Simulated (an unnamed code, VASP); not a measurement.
## Au: VASP beside the unnamed code

```
Au
1.0
     4.67242    0.00000    0.00000
    -2.33621    4.04644    0.00000
     0.00000    0.00000    2.79088
Au
3
Direct
  0.00000 0.00000 0.00000
  0.33333 0.66667 0.50000
  0.66667 0.33333 0.50000
```

Alike in both runs: task single point; functional LDA; k mesh 11 × 11 × 15; occupations fermi-dirac, width 0.1 eV; no spin polarisation.

|  | VASP | unnamed code |
| --- | --- | --- |
| version | VASP 6.6.1 | unnamed code |
| potentials or method | VASP PAW LDA potentials, release 64 (Au) | plane waves (420 eV) with PAW, scalar-relativistic |
| plane-wave cutoff (eV) | 520 | 420 |
| valence electrons in the cell | 33 | 57 |

```tsv
	VASP	unnamed code	unnamed code less VASP
pressure (GPa)	-6.1	-6.5	-0.40
traceless stress, the component that is largest in VASP (GPa)	-0.62	-0.67	-0.050
```

The unnamed code warns that its potentials were made for another functional, while VASP's fit it. LDA's correlation is that of Perdew and Zunger in VASP and of Perdew and Wang (1992) in the unnamed code. VASP's potentials hold 33 valence electrons a cell and the unnamed code's 57, so a difference there can come from the potentials and not from the codes.

Neither program's run includes spin-orbit coupling.
